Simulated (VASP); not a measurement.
# BAs: single point with PBE

Crystal: BAs.

```
B As
1.0
     0.00000    2.33013    2.33013
     2.33013    0.00000    2.33013
     2.33013    2.33013    0.00000
B As
1 1
Direct
  0.00000 0.00000 0.00000
  0.25000 0.25000 0.25000
```

* Program: VASP 6.6.1
* Task: single point
* Functional: PBE
* Potentials or basis: VASP PAW PBE potentials, release 64 (B, As)
* Cutoff: 500 eV
* k mesh: 10 × 10 × 10
* Occupations: gaussian, width 0.02 eV
* Spin: no spin polarisation
* Dipole correction: no
* Further INCAR settings: ALGO = Normal; EDIFF = 1e-06; NBANDS = 11

| Item | Value |
| --- | --- |
| Pressure | 16.0 GPa |
| Band gap on the k mesh | 1.10 eV (least direct gap 3.37 eV) |

Levels at points of the mesh, in eV from the valence-band top:
| k point | band 1 | band 2 | band 3 | band 4 | band 5 | band 6 | band 7 | band 8 |
| --- | --- | --- | --- | --- | --- | --- | --- | --- |
| (0.00, 0.00, 0.00) | -16.10 | 0.00 | 0.00 | 0.00 | 3.37 | 3.37 | 3.37 | 5.65 |
| (0.50, 0.00, 0.00) | -12.95 | -9.35 | -1.95 | -1.95 | 3.14 | 4.86 | 4.86 | 9.00 |
| (0.50, 0.50, 0.00) | -11.51 | -8.96 | -4.40 | -4.40 | 1.32 | 1.37 | 12.09 | 12.09 |

It took 7.6 s on 1 thread of Intel Xeon 8481C, on a shared host, peak memory 0.14 GiB.

Caveat: the cell stands under pressure. A k mesh can miss the band edges.
